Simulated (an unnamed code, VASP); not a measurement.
# Two plane-wave programs on SiO2

```
Si O
1.0
     4.94053    0.00000    0.00000
     0.00000    4.94053    0.00000
     0.00000    0.00000    6.85960
Si O
4 8
Direct
  0.80486 0.80486 0.50000
  0.69514 0.30486 0.25000
  0.19514 0.19514 0.00000
  0.30486 0.69514 0.75000
  0.26289 0.38577 0.81620
  0.11423 0.76289 0.56620
  0.73711 0.61423 0.31620
  0.88577 0.23711 0.06620
  0.76289 0.11423 0.43380
  0.61423 0.73711 0.68380
  0.23711 0.88577 0.93380
  0.38577 0.26289 0.18380
```

Alike in both runs: functional LDA; k mesh 6 × 6 × 4; occupations gaussian, width 0.02 eV; no spin polarisation.

The unnamed code relaxed the structure, and its values are those at the end. VASP's run is a single point on that final structure, the one shown.

```csv
,VASP,unnamed code
version,VASP 6.6.1,unnamed code
potentials or method,"VASP PAW LDA potentials, release 64 (Si, O)","scalar-relativistic, plane waves, PAW"
plane-wave cutoff (eV),520,420
valence electrons in the cell,64,64
```

|  | VASP | unnamed code | unnamed code less VASP |
| --- | --- | --- | --- |
| gap on the k mesh at the Fermi level (eV) | 5.56 | 5.56 | -0.002 |
| least direct gap on the mesh (eV) | 5.56 | 5.56 | -0.002 |
| pressure (GPa) | 0.6 | 0.0 | -0.60 |
| rms of the force components (eV/Å) | 0.016 | 0.001 | -0.0149 |

LDA's correlation is that of Perdew and Zunger in VASP and of Perdew and Wang (1992) in the unnamed code.

Cost of the runs:

|  | unnamed code | VASP |
| --- | --- | --- |
| wall time | 63 s | not given |
| run on | 4 threads | 1 core |
| processor | AMD EPYC 7R43 (Zen 3) | Intel Xeon Platinum 8488C (Sapphire Rapids) |
| launch command | `dft run input.yaml --threads 4 --pin off --max-ram 12288MiB --backend cpu --events-out ev --progress --plain --runs-dir out` | `mpirun -np 1 vasp_std > vasp.out` |

Each run was timed once on a shared host, so it is rough. The unnamed code's time covers its whole relaxation, of 12 steps. The unnamed code was a development build.
